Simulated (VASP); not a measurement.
# WS2 (v_ha.a) in VASP: single point with PBEsol+D3(BJ)

Aim: the single point of WS2 (v_ha.a) with PBEsol+D3(BJ).

Everything below comes from runs of VASP 6.6.1. Logs are shortened: lines on timing, memory, paths and dates and some standing lists are left out, and cuts for length are marked.

### 1 The cell of the first run

The cell holds a slab with vacuum, 3 atoms: a = 3.124 Å, b = 3.124 Å, c = 24.540 Å, α = 90.00°, β = 90.00°, γ = 120.00°.

### 2 Single point, PBEsol+D3(BJ)

File INCAR:

```
SYSTEM = WS2
ALGO = Normal ; DIPOL = 0.5 0.5 0.378
EDIFF = 1E-6 ; ENCUT = 400
GGA = PS ; GGA_COMPAT = .FALSE.
IDIPOL = 3 ; ISIF = 2
ISMEAR = 0 ; IVDW = 12
LASPH = .TRUE. ; LCHARG = .FALSE.
LDIPOL = .TRUE. ; LREAL = .FALSE.
LWAVE = .FALSE. ; NBANDS = 20
NELM = 120 ; NELMDL = -8
PREC = Accurate ; SIGMA = 0.04
```

File KPOINTS:

```
k-points
0
G
  12 12 1
  0 0 0
```

File POSCAR:

```
WS2
1.0
    3.1238468293      0.0000000000      0.0000000000
   -1.5619234146      2.7053307117      0.0000000000
    0.0000000000      0.0000000000     24.5400000000
S W
2 1
Direct
    0.6666666667      0.3333333333      0.3135535485
    0.6666666667      0.3333333333      0.4414901636
    0.3333333333      0.6666666667      0.3776360290
```

Potentials or basis: VASP PAW PBE potentials, release 64 (S, W_sv).

Command:

```bash
> cat potpaw_PBE.64/S/POTCAR potpaw_PBE.64/W_sv/POTCAR > POTCAR
> mpirun -np 1 vasp_std > vasp.out
```

OUTCAR:

```text
SYSTEM = WS2
   EDIFF = 1E-6
   ENCUT = 400
   GGA = PS
   ISIF = 2
   ISMEAR = 0
   IVDW = 12
   LASPH = .TRUE.
   LREAL = .FALSE.
   NELM = 120
   NELMDL = -8
   PREC = Accurate
 IVDW          = 12

 ion  position               nearest neighbor table
   1  0.667  0.333  0.314-   3 2.39   3 2.39   3 2.39
   2  0.667  0.333  0.441-   3 2.39   3 2.39   3 2.39
   3  0.333  0.667  0.378-   2 2.39   2 2.39   2 2.39   1 2.39   1 2.39   1 2.39

  LATTYP: Found a hexagonal cell.
 ALAT       =     3.1238468293
 C/A-ratio  =     7.8556988678

  Lattice vectors:

 A1 = (   3.1238468293,   0.0000000000,   0.0000000000)
 A2 = (  -1.5619234146,   2.7053307117,   0.0000000000)
 A3 = (   0.0000000000,   0.0000000000,  24.5400000000)

Analysis of symmetry for initial positions (statically):
=====================================================================
 Subroutine PRICEL returns:
 Original cell was already a primitive cell.

 Routine SETGRP: Setting up the symmetry group for a
 hexagonal supercell.

 Subroutine GETGRP returns: Found  6 space group operations
 (whereof  6 operations were pure point group operations)
 out of a pool of 24 trial point group operations.

The static configuration has the point symmetry C_3v.

Analysis of symmetry for dynamics (positions and initial velocities):
=====================================================================
 Subroutine PRICEL returns:
 Original cell was already a primitive cell.

 Routine SETGRP: Setting up the symmetry group for a
 hexagonal supercell.

 Subroutine GETGRP returns: Found  6 space group operations
 (whereof  6 operations were pure point group operations)
 out of a pool of 24 trial point group operations.

The dynamic configuration has the point symmetry C_3v.

 Subroutine INISYM returns: Found  6 space group operations
 (whereof  6 operations are pure point group operations),
 and found     1 'primitive' translations

----------------------------------------------------------------------------------------

                                     Primitive cell

  volume of cell :     207.3885

  direct lattice vectors                    reciprocal lattice vectors
     3.123846829  0.000000000  0.000000000     0.320118128  0.184820288  0.000000000
    -1.561923415  2.705330712  0.000000000     0.000000000  0.369640575  0.000000000
     0.000000000  0.000000000 24.540000000     0.000000000  0.000000000  0.040749796

  length of vectors
     3.123846829  3.123846829 24.540000000     0.369640575  0.369640575  0.040749796

  position of ions in fractional coordinates (direct lattice)
     0.666666667  0.333333333  0.313553549
     0.666666667  0.333333333  0.441490164
     0.333333333  0.666666667  0.377636029

  ion indices of the primitive-cell ions
   primitive index   ion index
                 1           1
                 2           2
                 3           3

----------------------------------------------------------------------------------------

 KPOINTS: k-points

Automatic generation of k-mesh.
 Grid dimensions read from file:
 generate k-points for:   12   12    1

 Generating k-lattice:

  Cartesian coordinates                     Fractional coordinates (reciprocal lattice)
     0.026676511  0.015401691  0.000000000     0.083333333  0.000000000  0.000000000
     0.000000000  0.030803381  0.000000000     0.000000000  0.083333333  0.000000000
     0.000000000  0.000000000  0.040749796     0.000000000  0.000000000  1.000000000

  Length of vectors
     0.030803381  0.030803381  0.040749796

  Shift w.r.t. Gamma in fractional coordinates (k-lattice)
     0.000000000  0.000000000  0.000000000

 Subroutine IBZKPT returns following result:
 ===========================================

 Found     19 irreducible k-points:

 Following reciprocal coordinates:
            Coordinates               Weight
  0.000000  0.000000  0.000000      1.000000
  0.083333  0.000000  0.000000      6.000000
  0.166667  0.000000  0.000000      6.000000
  0.250000  0.000000  0.000000      6.000000
  0.333333  0.000000  0.000000      6.000000
  0.416667  0.000000  0.000000      6.000000
[... 11 lines left out ...]
  0.333333  0.250000  0.000000     12.000000
  0.333333  0.333333  0.000000      2.000000
   k-points           NKPTS =     19   k-points in BZ     NKDIM =     19   number of bands    NBANDS=     20
   number of dos      NEDOS =    301   number of ions     NIONS =      3
   total plane-waves  NPLWV =  64000
   dimension x,y,z NGX =    20 NGY =   20 NGZ =  160
   dimension x,y,z NGXF=    40 NGYF=   40 NGZF=  320
   ions per type =               2   1
   NGX,Y,Z   is equivalent  to a cutoff of  10.64, 10.64, 10.84 a.u.
   NGXF,Y,Z  is equivalent  to a cutoff of  21.29, 21.29, 21.68 a.u.
 SYSTEM =  WS2
   PREC   = accura    normal or accurate (medium, high low for compatibility)
   ISTART =      0    job   : 0-new  1-cont  2-samecut
   ICHARG =      2    charge: 1-file 2-atom 10-const
   ISPIN  =      1    spin polarized calculation?
   LNONCOLLINEAR =      F non collinear calculations
   LSORBIT =      F    spin-orbit coupling
   LASPH  =      T    aspherical Exc in radial PAW
   ENCUT  =  400.0 eV  29.40 Ry    5.42 a.u.   5.09  5.09 40.02*2*pi/ulx,y,z
   NELM   =    120;   NELMIN=  2; NELMDL= -8     # of ELM steps
   EDIFF  = 0.1E-05   stopping-criterion for ELM
   LREAL  =      F    real-space projection
   EDIFFG = 0.1E-04   stopping-criterion for IOM
   NSW    =      0    number of steps for IOM
   IBRION =     -1    ionic relax: 0-MD 1-quasi-New 2-CG
   NFREE  =      0    steps in history (QN), initial steepest desc. (CG)
   ISIF   =      2    stress and relaxation
   ISYM   =      2    0-nonsym 1-usesym 2-fastsym
   POTIM  = 0.5000    time-step for ionic-motion
   TEBEG  =    0.0;   TEEND  =   0.0 temperature during run
   PSTRESS=    0.0 pullay stress
   NELECT =      26.0000    total number of electrons
   NUPDOWN=      -1.0000    fix difference up-down
   EMIN   =  10.00;   EMAX   =-10.00  energy-range for DOS
   EFERMI =   0.00;   METHOD = LEGACY
   ISMEAR =     0;   SIGMA  =   0.04  broadening in eV -4-tet -1-fermi 0-gaus
   EFERMI_NEDOS =   21; number of points for ismear=-14 and -15
   IALGO  =     38    algorithm
   IMIX   =      4    mixing-type and parameters
     AMIX     =   0.40;   BMIX     =  1.00
     AMIX_MAG =   1.60;   BMIX_MAG =  1.00
  volume/ion in A,a.u.               =      69.13       466.51
  Fermi-wavevector in a.u.,A,eV,Ry     =   0.819353  1.548353  9.134127  0.671339
  Thomas-Fermi vector in A             =   1.930143
   LORBIT       =      0    0 simple, 1 ext, 2 COOP (PROOUT), +10 PAW based schemes
   GGA     = PS    functional components
   LHFCALC =     F    Hartree Fock is set to
   AEXX    =    0.0000 exact exchange contribution
   IVDW    =    12    specifies the selected vdW correction
   LEPSILON=     F    determine dielectric tensor
   LRPA    =     F    only Hartree local field effects (RPA)
 non-spin polarized calculation
 Gauss-broadening in eV      SIGMA  =   0.04
  energy-cutoff  :      400.00
  volume of cell :      207.39
 maximum number of plane-waves:      3795
   NGX = 11   NGY = 11   NGZ = 81

 dipolmoment           0.000000      0.000000     -0.000039 electrons x Angstroem

 number of electron      26.0000002 magnetization

 dipolmoment           0.000000      0.000000      0.000164 electrons x Angstroem

 Free energy of the ion-electron system (eV)
  ---------------------------------------------------
  ext. energy  EPLUGINS =         0.00000000
  ---------------------------------------------------
  free energy    TOTEN  =       -25.24136232 eV

  energy without entropy =      -25.24136232  energy(sigma->0) =      -25.24136232

 E-fermi :  -2.3022     XC(G=0):  -3.2238

 val. band max:       -2.4959566418   @ k =   0.3333   0.3333   0.0000
 cond. band min:      -0.4939815307   @ k =   0.1667   0.1667   0.0000
 fundamental gap:      2.0019751111
 Fermi energy:        -2.3022357817

 k-point     1 :       0.0000    0.0000    0.0000
  band No.  band energies     occupation
      1     -76.3697      2.00000
      2     -40.6681      2.00000
      3     -40.4473      2.00000
      4     -40.4473      2.00000
      5     -17.4749      2.00000
      6     -15.7698      2.00000
[... 12 lines left out ...]
     19       2.8987      0.00000
     20       3.1833      0.00000

 k-point     2 :       0.0833    0.0000    0.0000
  band No.  band energies     occupation
      1     -76.3681      2.00000
      2     -40.6630      2.00000
      3     -40.4755      2.00000
      4     -40.4538      2.00000
      5     -17.3503      2.00000
      6     -15.7234      2.00000
[... 12 lines left out ...]
     19       3.0423      0.00000
     20       3.4572      0.00000

 k-point     3 :       0.1667    0.0000    0.0000
  band No.  band energies     occupation
      1     -76.3641      2.00000
      2     -40.6489      2.00000
      3     -40.5520      2.00000
      4     -40.4715      2.00000
      5     -16.9949      2.00000
      6     -15.5915      2.00000
[... 12 lines left out ...]
     19       3.4599      0.00000
     20       3.9296      0.00000

 k-point     4 :       0.2500    0.0000    0.0000
  band No.  band energies     occupation
      1     -76.3586      2.00000
      2     -40.6549      2.00000
      3     -40.6297      2.00000
      4     -40.4957      2.00000
      5     -16.4645      2.00000
      6     -15.3968      2.00000
[... 314 lines left out ...]
 k-point    18 :       0.3333    0.2500    0.0000
  band No.  band energies     occupation
      1     -76.3454      2.00000
      2     -40.7853      2.00000
      3     -40.6628      2.00000
      4     -40.5840      2.00000
      5     -14.8716      2.00000
      6     -14.7921      2.00000
[... 12 lines left out ...]
     19       5.3862      0.00000
     20       6.7144      0.00000

 k-point    19 :       0.3333    0.3333    0.0000
  band No.  band energies     occupation
      1     -76.3447      2.00000
      2     -40.7526      2.00000
      3     -40.7127      2.00000
      4     -40.5814      2.00000
      5     -14.7669      2.00000
      6     -14.7412      2.00000
[... 12 lines left out ...]
     19       4.7710      0.00000
     20       6.8911      0.00000

------------------------ aborting loop because EDIFF is reached ----------------------------------------

 vacuum level on the upper side and lower side of the slab       (xc-potential included)        -0.006        -0.009

 Edisp (eV)   -0.75706

 E8    (eV) :    -0.5102

  FORCE on cell =-STRESS in cart. coord.  units (eV):
  Direction    XX          YY          ZZ          XY          YZ          ZX
  --------------------------------------------------------------------------------------
  -------------------------------------------------------------------------------------
  Total       0.09801     0.09801     0.21417     0.00000    -0.00000    -0.00000
  in kB       0.75721     0.75721     1.65453     0.00000    -0.00000    -0.00000
  external pressure =        1.06 kB  Pullay stress =        0.00 kB

 VOLUME and BASIS-vectors are now :
 -----------------------------------------------------------------------------
  energy-cutoff  :      400.00
  volume of cell :      207.39
      direct lattice vectors                 reciprocal lattice vectors
     3.123846829  0.000000000  0.000000000     0.320118128  0.184820288  0.000000000
    -1.561923415  2.705330712  0.000000000     0.000000000  0.369640575  0.000000000
     0.000000000  0.000000000 24.540000000     0.000000000  0.000000000  0.040749796

 POSITION                                       TOTAL-FORCE (eV/Angst)
 -----------------------------------------------------------------------------------
      1.56192      0.90178      7.69460        -0.000000     -0.000000     -0.028970
      1.56192      0.90178     10.83417         0.000000     -0.000000      0.125270
     -0.00000      1.80355      9.26719         0.000000      0.000000     -0.096300
 -----------------------------------------------------------------------------------
    total drift:                                0.000000     -0.000000     -0.000617

  FREE ENERGIE OF THE ION-ELECTRON SYSTEM (eV)
  ---------------------------------------------------
  free  energy   TOTEN  =       -25.9984200867 eV

  energy  without entropy=      -25.9984200867  energy(sigma->0) =      -25.99842009

 vacuum level on the upper side and lower side of the slab         3.181         3.178
```

It took 68 s on 1 thread of AMD EPYC 7R13 (Zen 3), shared host; peak memory 0.23 GiB.

What came out:

```
Free energy                : -25.9984 eV
Largest force              : 0.125 eV/Å
Band gap on the k mesh     : 2.00 eV, indirect (least direct gap 2.03 eV)
Dispersion energy per atom : -0.252 eV
```

Forces in eV/Å, atoms in the order of the input:
```
S    0.000  0.000 -0.029
S    0.000  0.000  0.125
W    0.000  0.000 -0.096
```

Caveat: the PAW data sets were made with another functional, which shifts forces and pressure a little; spin-orbit coupling is left out, which moves the levels of the heavy elements.
